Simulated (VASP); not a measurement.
# Y2F3 (P321) in VASP: single point with PBE

Aim: the single point of Y2F3 with PBE.

Program: VASP 6.6.1. These are calculated values, not measurements. Logs are shortened: lines on timing, memory, paths and dates and some standing lists are left out, and cuts for length are marked.

## 1. The cell of the first run

The structure is trigonal, space group P321 (No. 150). The conventional cell has a = 4.760 Å, b = 4.760 Å, c = 5.850 Å, α = 90.00°, β = 90.00°, γ = 120.00°. Within 2.9 Å of Y (site symmetry 3) lie 3 F at 2.16 Å. F (site symmetry 2) has 2 Y at 2.16 Å and 6 F at 2.74 to 2.75 Å within 2.9 Å.

The cell was generated, and may not be a known phase.

## 2. Single point, PBE

The input, INCAR:

```
SYSTEM = Y2F3
PREC = Accurate
ENCUT = 600
EDIFF = 1E-6
ISMEAR = 0
SIGMA = 0.2
LREAL = .False.
LASPH = .True.
NELM = 120
ALGO = Normal
ISIF = 2
LWAVE = .False.
LCHARG = .False.
GGA = PE
NBANDS = 30
GGA_COMPAT = .False.
```

The input, KPOINTS:

```
Automatic mesh
0
Gamma
  5 5 3
  0 0 0
```

The input, POSCAR:

```
Y2F3
1.0
    4.7598103786      0.0000000000      0.0000000000
   -2.3799051893      4.1221167051      0.0000000000
    0.0000000000      0.0000000000      5.8499915192
Y F
2 3
Direct
    0.3333333333      0.6666666667      0.2501524462
    0.6666666667      0.3333333333      0.7498475538
    0.3319992567      0.3319992567      0.0000000000
    0.6680007433      0.0000000000      0.0000000000
    0.0000000000      0.6680007433      0.0000000000
```

Potentials or basis: VASP PAW PBE potentials, release 64 (Y_sv, F).

Run with:

```console
> cat potpaw_PBE.64/Y_sv/POTCAR potpaw_PBE.64/F/POTCAR > POTCAR
> mpirun -np 1 vasp_std > vasp.out
```

OUTCAR:

```text
SYSTEM = Y2F3
   PREC = Accurate
   ENCUT = 600
   EDIFF = 1E-6
   ISMEAR = 0
   LREAL = .False.
   LASPH = .True.
   NELM = 120
   ISIF = 2
   GGA = PE

 ion  position               nearest neighbor table
   1  0.333  0.667  0.250-   5 2.16   4 2.16   3 2.16   2 4.01   2 4.01   2 4.01   2 4.01   2 4.01
                             2 4.01
   2  0.667  0.333  0.750-   4 2.16   5 2.16   3 2.16   1 4.01   1 4.01   1 4.01   1 4.01   1 4.01
                             1 4.01
   3  0.332  0.332  0.000-   2 2.16   1 2.16
   4  0.668  0.000  0.000-   2 2.16   1 2.16
   5  0.000  0.668  0.000-   1 2.16   2 2.16

  LATTYP: Found a hexagonal cell.
 ALAT       =     4.7598103786
 C/A-ratio  =     1.2290387755

  Lattice vectors:

 A1 = (   4.7598103786,   0.0000000000,   0.0000000000)
 A2 = (  -2.3799051893,   4.1221167051,   0.0000000000)
 A3 = (   0.0000000000,   0.0000000000,   5.8499915192)

Analysis of symmetry for initial positions (statically):
=====================================================================
 Subroutine PRICEL returns:
 Original cell was already a primitive cell.

 Routine SETGRP: Setting up the symmetry group for a
 hexagonal supercell.

 Subroutine GETGRP returns: Found  6 space group operations
 (whereof  6 operations were pure point group operations)
 out of a pool of 24 trial point group operations.

The static configuration has the point symmetry D_3 .

Analysis of symmetry for dynamics (positions and initial velocities):
=====================================================================
 Subroutine PRICEL returns:
 Original cell was already a primitive cell.

 Routine SETGRP: Setting up the symmetry group for a
 hexagonal supercell.

 Subroutine GETGRP returns: Found  6 space group operations
 (whereof  6 operations were pure point group operations)
 out of a pool of 24 trial point group operations.

The dynamic configuration has the point symmetry D_3 .

 Subroutine INISYM returns: Found  6 space group operations
 (whereof  6 operations are pure point group operations),
 and found     1 'primitive' translations

----------------------------------------------------------------------------------------

                                     Primitive cell

  volume of cell :     114.7797

  direct lattice vectors                    reciprocal lattice vectors
     4.759810379  0.000000000  0.000000000     0.210092403  0.121296905  0.000000000
    -2.379905189  4.122116705  0.000000000     0.000000000  0.242593811  0.000000000
     0.000000000  0.000000000  5.849991519     0.000000000  0.000000000  0.170940419

  length of vectors
     4.759810379  4.759810379  5.849991519     0.242593811  0.242593811  0.170940419

  position of ions in fractional coordinates (direct lattice)
     0.333333333  0.666666667  0.250152446
     0.666666667  0.333333333  0.749847554
     0.331999257  0.331999257  0.000000000
     0.668000743  0.000000000  0.000000000
     0.000000000  0.668000743  0.000000000

  ion indices of the primitive-cell ions
   primitive index   ion index
                 1           1
                 2           2
                 3           3
                 4           4
                 5           5

----------------------------------------------------------------------------------------

 KPOINTS: Automatic mesh

Automatic generation of k-mesh.
 Grid dimensions read from file:
 generate k-points for:    5    5    3

 Generating k-lattice:

  Cartesian coordinates                     Fractional coordinates (reciprocal lattice)
     0.042018481  0.024259381  0.000000000     0.200000000  0.000000000  0.000000000
     0.000000000  0.048518762  0.000000000     0.000000000  0.200000000  0.000000000
     0.000000000  0.000000000  0.056980140     0.000000000  0.000000000  0.333333333

  Length of vectors
     0.048518762  0.048518762  0.056980140

  Shift w.r.t. Gamma in fractional coordinates (k-lattice)
     0.000000000  0.000000000  0.000000000

 Subroutine IBZKPT returns following result:
 ===========================================

 Found     12 irreducible k-points:

 Following reciprocal coordinates:
            Coordinates               Weight
  0.000000  0.000000  0.000000      1.000000
  0.200000 -0.000000  0.000000      6.000000
  0.400000 -0.000000  0.000000      6.000000
  0.200000  0.200000  0.000000      6.000000
  0.400000  0.200000  0.000000      6.000000
  0.000000  0.000000  0.333333      2.000000
  0.200000 -0.000000  0.333333      6.000000
  0.000000  0.200000  0.333333      6.000000
  0.400000 -0.000000  0.333333      6.000000
  0.000000  0.400000  0.333333      6.000000
  0.200000  0.200000  0.333333     12.000000
  0.400000  0.200000  0.333333     12.000000
   k-points           NKPTS =     12   k-points in BZ     NKDIM =     12   number of bands    NBANDS=     30
   number of dos      NEDOS =    301   number of ions     NIONS =      5
   total plane-waves  NPLWV =  76800
   dimension x,y,z NGX =    40 NGY =   40 NGZ =   48
   dimension x,y,z NGXF=    80 NGYF=   80 NGZF=   96
   ions per type =               2   3
   NGX,Y,Z   is equivalent  to a cutoff of  13.97, 13.97, 13.64 a.u.
   NGXF,Y,Z  is equivalent  to a cutoff of  27.94, 27.94, 27.28 a.u.
 SYSTEM =  Y2F3
   PREC   = accura    normal or accurate (medium, high low for compatibility)
   ISTART =      0    job   : 0-new  1-cont  2-samecut
   ICHARG =      2    charge: 1-file 2-atom 10-const
   ISPIN  =      1    spin polarized calculation?
   LNONCOLLINEAR =      F non collinear calculations
   LSORBIT =      F    spin-orbit coupling
   LASPH  =      T    aspherical Exc in radial PAW
   ENCUT  =  600.0 eV  44.10 Ry    6.64 a.u.   9.51  9.51 11.68*2*pi/ulx,y,z
   NELM   =    120;   NELMIN=  2; NELMDL= -5     # of ELM steps
   EDIFF  = 0.1E-05   stopping-criterion for ELM
   LREAL  =      F    real-space projection
   EDIFFG = 0.1E-04   stopping-criterion for IOM
   NSW    =      0    number of steps for IOM
   IBRION =     -1    ionic relax: 0-MD 1-quasi-New 2-CG
   NFREE  =      0    steps in history (QN), initial steepest desc. (CG)
   ISIF   =      2    stress and relaxation
   ISYM   =      2    0-nonsym 1-usesym 2-fastsym
   POTIM  = 0.5000    time-step for ionic-motion
   TEBEG  =    0.0;   TEEND  =   0.0 temperature during run
   PSTRESS=    0.0 pullay stress
   NELECT =      43.0000    total number of electrons
   NUPDOWN=      -1.0000    fix difference up-down
   EMIN   =  10.00;   EMAX   =-10.00  energy-range for DOS
   EFERMI =   0.00;   METHOD = LEGACY
   ISMEAR =     0;   SIGMA  =   0.20  broadening in eV -4-tet -1-fermi 0-gaus
   EFERMI_NEDOS =   21; number of points for ismear=-14 and -15
   IALGO  =     38    algorithm
   IMIX   =      4    mixing-type and parameters
     AMIX     =   0.40;   BMIX     =  1.00
     AMIX_MAG =   1.60;   BMIX_MAG =  1.00
  volume/ion in A,a.u.               =      22.96       154.91
  Fermi-wavevector in a.u.,A,eV,Ry     =   1.180165  2.230188 18.950039  1.392789
  Thomas-Fermi vector in A             =   2.316462
   LORBIT       =      0    0 simple, 1 ext, 2 COOP (PROOUT), +10 PAW based schemes
   GGA     = PE    functional components
   LHFCALC =     F    Hartree Fock is set to
   AEXX    =    0.0000 exact exchange contribution
   IVDW    =     0    specifies the selected vdW correction
   LEPSILON=     F    determine dielectric tensor
   LRPA    =     F    only Hartree local field effects (RPA)
 non-spin polarized calculation
 Gauss-broadening in eV      SIGMA  =   0.20
  energy-cutoff  :      600.00
  volume of cell :      114.78
 maximum number of plane-waves:      3863
 NGX is ok and might be reduce to    40
   NGX = 19   NGY = 19   NGZ = 23

 number of electron      42.9999988 magnetization

 Free energy of the ion-electron system (eV)
  ---------------------------------------------------
  ext. energy  EPLUGINS =         0.00000000
  ---------------------------------------------------
  free energy    TOTEN  =       -32.54557340 eV

  energy without entropy =      -32.50638081  energy(sigma->0) =      -32.52597711

 E-fermi :   2.5082     XC(G=0):  -8.4987

 val. band max:        2.3765497858   @ k =   0.4000  -0.0000   0.0000
 cond. band min:       2.6378826248   @ k =   0.0000   0.0000   0.3333
 fundamental gap:      0.2613328390
 Fermi energy:         2.5082042649

 k-point     1 :       0.0000    0.0000    0.0000
  band No.  band energies     occupation
      1     -41.9634      2.00000
      2     -41.9355      2.00000
      3     -24.3418      2.00000
      4     -23.7496      2.00000
      5     -23.7496      2.00000
      6     -21.9657      2.00000
[... 22 lines left out ...]
     29       5.3606      0.00000
     30       6.3681      0.00000

 k-point     2 :       0.2000   -0.0000    0.0000
  band No.  band energies     occupation
      1     -41.9608      2.00000
      2     -41.9375      2.00000
      3     -24.2876      2.00000
      4     -23.8036      2.00000
      5     -23.7789      2.00000
      6     -21.9677      2.00000
[... 22 lines left out ...]
     29       5.1965      0.00000
     30       6.4290      0.00000

 k-point     3 :       0.4000   -0.0000    0.0000
  band No.  band energies     occupation
      1     -41.9549      2.00000
      2     -41.9425      2.00000
      3     -24.1464      2.00000
      4     -23.9485      2.00000
      5     -23.8215      2.00000
      6     -21.9645      2.00000
[... 22 lines left out ...]
     29       5.0515      0.00000
     30       6.5572      0.00000

 k-point     4 :       0.2000    0.2000    0.0000
  band No.  band energies     occupation
      1     -41.9563      2.00000
      2     -41.9412      2.00000
      3     -24.1896      2.00000
      4     -23.8805      2.00000
      5     -23.8377      2.00000
      6     -21.9656      2.00000
[... 220 lines left out ...]
     29       5.2220      0.00000
     30       6.2763      0.00000

 k-point    11 :       0.2000    0.2000    0.3333
  band No.  band energies     occupation
      1     -41.9539      2.00000
      2     -41.9436      2.00000
      3     -24.1918      2.00000
      4     -23.8871      2.00000
      5     -23.8330      2.00000
      6     -21.9750      2.00000
[... 22 lines left out ...]
     29       5.2549      0.00000
     30       6.1809      0.00000

 k-point    12 :       0.4000    0.2000    0.3333
  band No.  band energies     occupation
      1     -41.9505      2.00000
      2     -41.9466      2.00000
      3     -24.0640      2.00000
      4     -24.0052      2.00000
      5     -23.8716      2.00000
      6     -21.9749      2.00000
[... 22 lines left out ...]
     29       5.2077      0.00000
     30       6.2281      0.00000

------------------------ aborting loop because EDIFF is reached ----------------------------------------

  FORCE on cell =-STRESS in cart. coord.  units (eV):
  Direction    XX          YY          ZZ          XY          YZ          ZX
  --------------------------------------------------------------------------------------
  -------------------------------------------------------------------------------------
  Total       -0.0140134     -0.0140134      0.1787918      0.0000000      0.0000000      0.0000000
  in kB       -0.1956096     -0.1956096      2.4957040      0.0000000      0.0000000      0.0000000
  external PRESSURE =       0.7014949 kB  Pullay stress =       0.0000000 kB

 VOLUME and BASIS-vectors are now :
 -----------------------------------------------------------------------------
  energy-cutoff  :      600.00
  volume of cell :      114.78
      direct lattice vectors                 reciprocal lattice vectors
     4.759810379  0.000000000  0.000000000     0.210092403  0.121296905  0.000000000
    -2.379905189  4.122116705  0.000000000     0.000000000  0.242593811  0.000000000
     0.000000000  0.000000000  5.849991519     0.000000000  0.000000000  0.170940419

 POSITION                                       TOTAL-FORCE (eV/Angst)
 -----------------------------------------------------------------------------------
     -0.00000      2.74808      1.46339         0.000000      0.000000     -0.030817
      2.37991      1.37404      4.38660         0.000000     -0.000000      0.030817
      0.79013      1.36854      0.00000        -0.003129     -0.005420      0.000000
      3.17956      0.00000      0.00000         0.006259      0.000000      0.000000
     -1.58978      2.75358      0.00000        -0.003129      0.005420      0.000000
 -----------------------------------------------------------------------------------
    total drift:                                0.000000      0.000000     -0.000000

  FREE ENERGIE OF THE ION-ELECTRON SYSTEM (eV)
  ---------------------------------------------------
  free  energy   TOTEN  =       -32.5455733960 eV

  energy  without entropy=      -32.5063808143  energy(sigma->0) =      -32.52597711
```

Run time: 59 s. Hardware: 1 thread of Intel Xeon 8481C, shared host; peak memory 0.28 GiB.

Results:

* Free energy: -32.5456 eV
* Pressure: 0.1 GPa
* Largest force: 0.031 eV/Å
* Band gap on the k mesh: zero (an odd number of electrons rules out a gap without spin polarisation)

Forces in eV/Å, atoms in the order of the input:
```
Y    0.000  0.000 -0.031
Y    0.000  0.000  0.031
F   -0.003 -0.005  0.000
F    0.006  0.000  0.000
F   -0.003  0.005  0.000
```

Stress tensor (GPa, compression positive):
```
-0.02  0.00  0.00
 0.00 -0.02  0.00
 0.00  0.00  0.25
```

Caveat: an odd number of electrons without spin polarisation forces a metal; a magnetic or distorted state may lie lower.

The gap in the log of VASP goes by the Fermi energy; the results here count the filled bands.